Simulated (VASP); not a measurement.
TiCo3: single point with PBEsol

The system is TiCo3.

```
Ti Co
1.0
     3.70848    0.00000    0.00000
     0.00000    3.70848    0.00000
     0.00000    0.00000    3.70848
Ti Co
1 3
Direct
  0.00000 0.00000 0.00000
  0.00000 0.50000 0.50000
  0.50000 0.00000 0.50000
  0.50000 0.50000 0.00000
```

```
Program             : VASP 6.6.1
Task                : single point
Functional          : PBEsol
Potentials or basis : VASP PAW PBE potentials, release 64 (Ti_sv, Co)
Cutoff              : 520 eV
k mesh              : 10 × 10 × 10
Occupations         : fermi-dirac, width 0.05 eV
Spin                : no spin polarisation
```

```
Pressure               : -26.2 GPa
Band gap on the k mesh : zero (an odd number of electrons rules out a gap without spin polarisation)
```

Levels at points of the mesh, in eV from the Fermi level:
```tsv
k point	band 16	band 17	band 18	band 19	band 20	band 21	band 22	band 23	band 24	band 25
(0.00, 0.00, 0.00)	-0.05	0.39	0.58	0.58	0.58	2.21	2.21	3.02	3.02	3.02
(0.50, 0.00, 0.00)	-0.59	-0.48	-0.48	-0.40	0.09	0.58	1.08	1.08	1.70	2.17
(0.50, 0.50, 0.00)	-1.02	-0.73	-0.65	-0.65	-0.30	-0.29	1.52	1.52	1.81	1.81
(0.50, 0.50, 0.50)	-0.78	0.13	0.40	0.40	0.40	0.68	0.68	0.68	1.87	1.87
```

It took 100 s on 1 thread of Intel Xeon 8259CL, with other jobs on the host, peak memory 0.21 GiB.

Caveat: the cell stands under tension; the PAW data sets were made with another functional, which shifts forces and pressure a little; the run has no spin polarisation. Spin polarisation is off, so any magnetic state and its effect on volume and gap are missing.
